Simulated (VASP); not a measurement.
# CrCN (P-6m2) in VASP: further runs

CrCN is run at these levels: PBE; tasks: single point, relaxation of cell and atoms.

Program: VASP 6.6.1. These are calculated values, not measurements. Logs are shortened: lines on timing, memory, paths and dates and some standing lists are left out, and cuts for length are marked.

### 1 The cell of the first run

The structure is hexagonal, space group P-6m2 (No. 187). Conventional cell: a = 3.174 Å, b = 3.174 Å, c = 2.879 Å, α = 90.00°, β = 90.00°, γ = 120.00°. Within 2.4 Å of Cr (site symmetry -6m2) lie 3 N at 1.83 Å and 6 C at 2.33 Å. C (site symmetry -6m2) has 6 N at 2.33 Å and 6 Cr at 2.33 Å and 2 C at 2.88 Å within 3.1 Å. Within 2.4 Å of N (site symmetry -6m2) lie 3 Cr at 1.83 Å and 6 C at 2.33 Å.

### 2 Single point, PBE

INCAR reads:

```
SYSTEM = CrCN
ALGO = Normal
EDIFF = 1E-6
ENCUT = 520
GGA = PE
ISIF = 2
ISMEAR = 0
LASPH = .TRUE.
LCHARG = .FALSE.
LREAL = .FALSE.
LWAVE = .FALSE.
NBANDS = 18
NELM = 60
PREC = Accurate
SIGMA = 0.1
```

KPOINTS reads:

```
k-points
0
G
  18 18 16
  0 0 0
```

POSCAR reads:

```
CrCN
1.0
    3.1744943779      0.0000000000      0.0000000000
   -1.5872471890      2.7491927755      0.0000000000
    0.0000000000      0.0000000000      2.8790127880
Cr C N
1 1 1
Direct
    0.3333333333      0.6666666667      0.5000000000
    0.0000000000      0.0000000000      0.0000000000
    0.6666666667      0.3333333333      0.5000000000
```

Potentials or basis: VASP PAW PBE potentials, release 64 (Cr_pv, C, N).

On the command line:

```console
> cat potpaw_PBE.64/Cr_pv/POTCAR potpaw_PBE.64/C/POTCAR potpaw_PBE.64/N/POTCAR > POTCAR
> mpirun -np 1 vasp_std > vasp.out
```

OUTCAR:

```text
SYSTEM = CrCN
   EDIFF = 1E-6
   ENCUT = 520
   GGA = PE
   ISIF = 2
   ISMEAR = 0
   LASPH = .TRUE.
   LREAL = .FALSE.
   NELM = 60
   PREC = Accurate

 ion  position               nearest neighbor table
   1  0.333  0.667  0.500-   3 1.83   3 1.83   3 1.83   2 2.33   2 2.33   2 2.33   2 2.33   2 2.33
                             2 2.33
   2  0.000  0.000  0.000-   1 2.33   1 2.33   1 2.33   1 2.33   1 2.33   1 2.33
   3  0.667  0.333  0.500-   1 1.83   1 1.83   1 1.83

  LATTYP: Found a hexagonal cell.
 ALAT       =     3.1744943779
 C/A-ratio  =     0.9069201092

  Lattice vectors:

 A1 = (   3.1744943779,   0.0000000000,   0.0000000000)
 A2 = (  -1.5872471890,   2.7491927755,   0.0000000000)
 A3 = (   0.0000000000,   0.0000000000,   2.8790127880)

Analysis of symmetry for initial positions (statically):
=====================================================================
 Subroutine PRICEL returns:
 Original cell was already a primitive cell.

 Routine SETGRP: Setting up the symmetry group for a
 hexagonal supercell.

 Subroutine GETGRP returns: Found 12 space group operations
 (whereof 12 operations were pure point group operations)
 out of a pool of 24 trial point group operations.

The static configuration has the point symmetry D_3h.

Analysis of symmetry for dynamics (positions and initial velocities):
=====================================================================
 Subroutine PRICEL returns:
 Original cell was already a primitive cell.

 Routine SETGRP: Setting up the symmetry group for a
 hexagonal supercell.

 Subroutine GETGRP returns: Found 12 space group operations
 (whereof 12 operations were pure point group operations)
 out of a pool of 24 trial point group operations.

The dynamic configuration has the point symmetry D_3h.

 Subroutine INISYM returns: Found 12 space group operations
 (whereof 12 operations are pure point group operations),
 and found     1 'primitive' translations

----------------------------------------------------------------------------------------

                                     Primitive cell

  volume of cell :      25.1260

  direct lattice vectors                    reciprocal lattice vectors
     3.174494378  0.000000000  0.000000000     0.315010796  0.181871568  0.000000000
    -1.587247189  2.749192776  0.000000000     0.000000000  0.363743135  0.000000000
     0.000000000  0.000000000  2.879012788     0.000000000  0.000000000  0.347341285

  length of vectors
     3.174494378  3.174494378  2.879012788     0.363743135  0.363743135  0.347341285

  position of ions in fractional coordinates (direct lattice)
     0.333333333  0.666666667  0.500000000
     0.000000000  0.000000000  0.000000000
     0.666666667  0.333333333  0.500000000

  ion indices of the primitive-cell ions
   primitive index   ion index
                 1           1
                 2           2
                 3           3

----------------------------------------------------------------------------------------

 KPOINTS: k-points

Automatic generation of k-mesh.
 Grid dimensions read from file:
 generate k-points for:   18   18   16

 Generating k-lattice:

  Cartesian coordinates                     Fractional coordinates (reciprocal lattice)
     0.017500600  0.010103976  0.000000000     0.055555556 -0.000000000  0.000000000
     0.000000000  0.020207952  0.000000000     0.000000000  0.055555556  0.000000000
     0.000000000  0.000000000  0.021708830     0.000000000  0.000000000  0.062500000

  Length of vectors
     0.020207952  0.020207952  0.021708830

  Shift w.r.t. Gamma in fractional coordinates (k-lattice)
     0.000000000  0.000000000  0.000000000

 Subroutine IBZKPT returns following result:
 ===========================================

 Found    333 irreducible k-points:

 Following reciprocal coordinates:
            Coordinates               Weight
  0.000000  0.000000  0.000000      1.000000
  0.055556  0.000000  0.000000      6.000000
  0.111111  0.000000  0.000000      6.000000
  0.166667  0.000000  0.000000      6.000000
  0.222222  0.000000  0.000000      6.000000
  0.277778 -0.000000  0.000000      6.000000
[... 16 lines left out ...]
  0.333333  0.111111  0.000000     12.000000
  0.388889  0.111111  0.000000     12.000000
 [... further k-points ...]
   k-points           NKPTS =    333   k-points in BZ     NKDIM =    333   number of bands    NBANDS=     18
   number of dos      NEDOS =    301   number of ions     NIONS =      3
   total plane-waves  NPLWV =  13824
   dimension x,y,z NGX =    24 NGY =   24 NGZ =   24
   dimension x,y,z NGXF=    48 NGYF=   48 NGZF=   48
   ions per type =               1   1   1
   NGX,Y,Z   is equivalent  to a cutoff of  12.57, 12.57, 13.86 a.u.
   NGXF,Y,Z  is equivalent  to a cutoff of  25.14, 25.14, 27.72 a.u.
 SYSTEM =  CrCN
   PREC   = accura    normal or accurate (medium, high low for compatibility)
   ISTART =      0    job   : 0-new  1-cont  2-samecut
   ICHARG =      2    charge: 1-file 2-atom 10-const
   ISPIN  =      1    spin polarized calculation?
   LNONCOLLINEAR =      F non collinear calculations
   LSORBIT =      F    spin-orbit coupling
   LASPH  =      T    aspherical Exc in radial PAW
   ENCUT  =  520.0 eV  38.22 Ry    6.18 a.u.   5.90  5.90  5.35*2*pi/ulx,y,z
   NELM   =     60;   NELMIN=  2; NELMDL= -5     # of ELM steps
   EDIFF  = 0.1E-05   stopping-criterion for ELM
   LREAL  =      F    real-space projection
   EDIFFG = 0.1E-04   stopping-criterion for IOM
   NSW    =      0    number of steps for IOM
   IBRION =     -1    ionic relax: 0-MD 1-quasi-New 2-CG
   NFREE  =      0    steps in history (QN), initial steepest desc. (CG)
   ISIF   =      2    stress and relaxation
   ISYM   =      2    0-nonsym 1-usesym 2-fastsym
   POTIM  = 0.5000    time-step for ionic-motion
   TEBEG  =    0.0;   TEEND  =   0.0 temperature during run
   PSTRESS=    0.0 pullay stress
   NELECT =      21.0000    total number of electrons
   NUPDOWN=      -1.0000    fix difference up-down
   EMIN   =  10.00;   EMAX   =-10.00  energy-range for DOS
   EFERMI =   0.00;   METHOD = LEGACY
   ISMEAR =     0;   SIGMA  =   0.10  broadening in eV -4-tet -1-fermi 0-gaus
   EFERMI_NEDOS =   21; number of points for ismear=-14 and -15
   IALGO  =     38    algorithm
   IMIX   =      4    mixing-type and parameters
     AMIX     =   0.40;   BMIX     =  1.00
     AMIX_MAG =   1.60;   BMIX_MAG =  1.00
  volume/ion in A,a.u.               =       8.38        56.52
  Fermi-wavevector in a.u.,A,eV,Ry     =   1.542080  2.914108 32.354786  2.378010
  Thomas-Fermi vector in A             =   2.647935
   LORBIT       =      0    0 simple, 1 ext, 2 COOP (PROOUT), +10 PAW based schemes
   GGA     = PE    functional components
   LHFCALC =     F    Hartree Fock is set to
   AEXX    =    0.0000 exact exchange contribution
   IVDW    =     0    specifies the selected vdW correction
   LEPSILON=     F    determine dielectric tensor
   LRPA    =     F    only Hartree local field effects (RPA)
 non-spin polarized calculation
 Gauss-broadening in eV      SIGMA  =   0.10
  energy-cutoff  :      520.00
  volume of cell :       25.13
 maximum number of plane-waves:       696
 NGX is ok and might be reduce to    24
   NGX = 11   NGY = 11   NGZ = 11

 number of electron      21.0000002 magnetization

 Free energy of the ion-electron system (eV)
  ---------------------------------------------------
  ext. energy  EPLUGINS =         0.00000000
  ---------------------------------------------------
  free energy    TOTEN  =       -23.26999803 eV

  energy without entropy =      -23.26153595  energy(sigma->0) =      -23.26576699

 E-fermi :   9.1578     XC(G=0): -13.1487

 val. band max:        9.1517722831   @ k =   0.2778   0.1667   0.4375
 cond. band min:       9.1589103737   @ k =   0.2778   0.1111   0.3125
 fundamental gap:      0.0071380906
 Fermi energy:         9.1578376886

 k-point     1 :       0.0000    0.0000    0.0000
  band No.  band energies     occupation
      1     -34.8658      2.00000
      2     -34.8658      2.00000
      3     -34.5397      2.00000
      4      -8.5446      2.00000
      5       0.6077      2.00000
      6       2.2734      2.00000
[... 10 lines left out ...]
     17      15.4563      0.00000
     18      20.4878      0.00000

 k-point     2 :       0.0556    0.0000    0.0000
  band No.  band energies     occupation
      1     -34.8697      2.00000
      2     -34.8667      2.00000
      3     -34.5394      2.00000
      4      -8.4980      2.00000
      5       0.4186      2.00000
      6       2.3125      2.00000
[... 10 lines left out ...]
     17      15.4565      0.00000
     18      20.4873      0.00000

 k-point     3 :       0.1111    0.0000    0.0000
  band No.  band energies     occupation
      1     -34.8808      2.00000
      2     -34.8695      2.00000
      3     -34.5383      2.00000
      4      -8.3611      2.00000
      5      -0.0020      2.00000
      6       2.4279      2.00000
[... 10 lines left out ...]
     17      15.4568      0.00000
     18      20.4811      0.00000

 k-point     4 :       0.1667    0.0000    0.0000
  band No.  band energies     occupation
      1     -34.8978      2.00000
      2     -34.8736      2.00000
      3     -34.5368      2.00000
      4      -8.1420      2.00000
      5      -0.4927      2.00000
      6       2.6138      2.00000
[... 10 lines left out ...]
     17      15.4573      0.00000
     18      20.4369      0.00000

 k-point     5 :       0.2222    0.0000    0.0000
  band No.  band energies     occupation
      1     -34.9185      2.00000
      2     -34.8787      2.00000
      3     -34.5349      2.00000
      4      -7.8553      2.00000
      5      -0.9861      2.00000
      6       2.8599      2.00000
[... 10 lines left out ...]
     17      15.4578      0.00000
     18      20.3031      0.00000

 k-point     6 :       0.2778   -0.0000    0.0000
  band No.  band energies     occupation
      1     -34.9405      2.00000
      2     -34.8842      2.00000
      3     -34.5329      2.00000
      4      -7.5231      2.00000
      5      -1.4510      2.00000
      6       3.1497      2.00000
[... 10 lines left out ...]
     17      15.4583      0.00000
     18      20.0881      0.00000

 k-point     7 :       0.3333    0.0000    0.0000
  band No.  band energies     occupation
      1     -34.9611      2.00000
      2     -34.8893      2.00000
      3     -34.5310      2.00000
      4      -7.1774      2.00000
      5      -1.8653      2.00000
      6       3.4582      2.00000
[... 10 lines left out ...]
     17      15.4587      0.00000
     18      19.8604      0.00000

 k-point     8 :       0.3889    0.0000    0.0000
  band No.  band energies     occupation
      1     -34.9778      2.00000
      2     -34.8934      2.00000
      3     -34.5295      2.00000
      4      -6.8625      2.00000
      5      -2.2046      2.00000
      6       3.7472      2.00000
[... 10 lines left out ...]
     17      15.4589      0.00000
     18      19.6760      0.00000
[... 229 lines left out ...]
     17      15.4576      0.00000
     18      20.5431      0.00000

 k-point    20 :       0.1667    0.1111    0.0000
  band No.  band energies     occupation
      1     -34.9240      2.00000
      2     -34.8833      2.00000
      3     -34.5342      2.00000
      4      -7.7393      2.00000
      5      -1.1290      2.00000
      6       2.8659      2.00000
[... 10 lines left out ...]
     17      15.4580      0.00000
     18      20.5816      0.00000

 k-point    21 :       0.2222    0.1111    0.0000
  band No.  band energies     occupation
      1     -34.9431      2.00000
      2     -34.8900      2.00000
      3     -34.5323      2.00000
      4      -7.4205      2.00000
      5      -1.5265      2.00000
      6       3.0563      2.00000
[... 10 lines left out ...]
     17      15.4585      0.00000
     18      20.4770      0.00000

 k-point    22 :       0.2778    0.1111    0.0000
  band No.  band energies     occupation
      1     -34.9610      2.00000
      2     -34.8963      2.00000
      3     -34.5305      2.00000
      4      -7.0914      2.00000
      5      -1.8792      2.00000
      6       3.2146      2.00000
[... 10 lines left out ...]
     17      15.4588      0.00000
     18      20.2691      0.00000

 k-point    23 :       0.3333    0.1111    0.0000
  band No.  band energies     occupation
      1     -34.9754      2.00000
      2     -34.9014      2.00000
      3     -34.5291      2.00000
      4      -6.7949      2.00000
      5      -2.1643      2.00000
      6       3.3036      2.00000
[... 10 lines left out ...]
     17      15.4591      0.00000
     18      20.0733      0.00000

 k-point    24 :       0.3889    0.1111    0.0000
  band No.  band energies     occupation
      1     -34.9848      2.00000
      2     -34.9048      2.00000
      3     -34.5281      2.00000
      4      -6.5834      2.00000
      5      -2.3547      2.00000
      6       3.3240      2.00000
[... 10 lines left out ...]
     17      15.4593      0.00000
     18      19.9443      0.00000

 [... further k-points ...]
[... 5 lines left out ...]
  --------------------------------------------------------------------------------------
  -------------------------------------------------------------------------------------
  Total        0.1094833      0.1094833     -0.0147451     -0.0000000      0.0000000      0.0000000
  in kB        6.9812799      6.9812799     -0.9402317     -0.0000000      0.0000000      0.0000000
  external PRESSURE =       4.3407760 kB  Pullay stress =       0.0000000 kB

 VOLUME and BASIS-vectors are now :
 -----------------------------------------------------------------------------
  energy-cutoff  :      520.00
  volume of cell :       25.13
      direct lattice vectors                 reciprocal lattice vectors
     3.174494378  0.000000000  0.000000000     0.315010796  0.181871568  0.000000000
    -1.587247189  2.749192776  0.000000000     0.000000000  0.363743135  0.000000000
     0.000000000  0.000000000  2.879012788     0.000000000  0.000000000  0.347341285

 POSITION                                       TOTAL-FORCE (eV/Angst)
 -----------------------------------------------------------------------------------
     -0.00000      1.83280      1.43951        -0.000000      0.000000      0.000000
      0.00000      0.00000      0.00000        -0.000000      0.000000      0.000000
      1.58725      0.91640      1.43951         0.000000     -0.000000      0.000000
 -----------------------------------------------------------------------------------
    total drift:                               -0.000001      0.000001     -0.000000

  FREE ENERGIE OF THE ION-ELECTRON SYSTEM (eV)
  ---------------------------------------------------
  free  energy   TOTEN  =       -23.2699980302 eV

  energy  without entropy=      -23.2615359547  energy(sigma->0) =      -23.26576699
```

Run time: 58 s. Hardware: 1 thread of Intel Xeon Platinum 8488C (Sapphire Rapids), shared host; peak memory 0.26 GiB.

What came out:

* Free energy: -23.2700 eV
* Pressure: 0.4 GPa

Stress tensor (GPa, compression positive):
```
 0.70  0.00  0.00
 0.00  0.70  0.00
 0.00  0.00 -0.09
```

Caveat: the run has no spin polarisation.

(Part 1 of 2 ends here.)
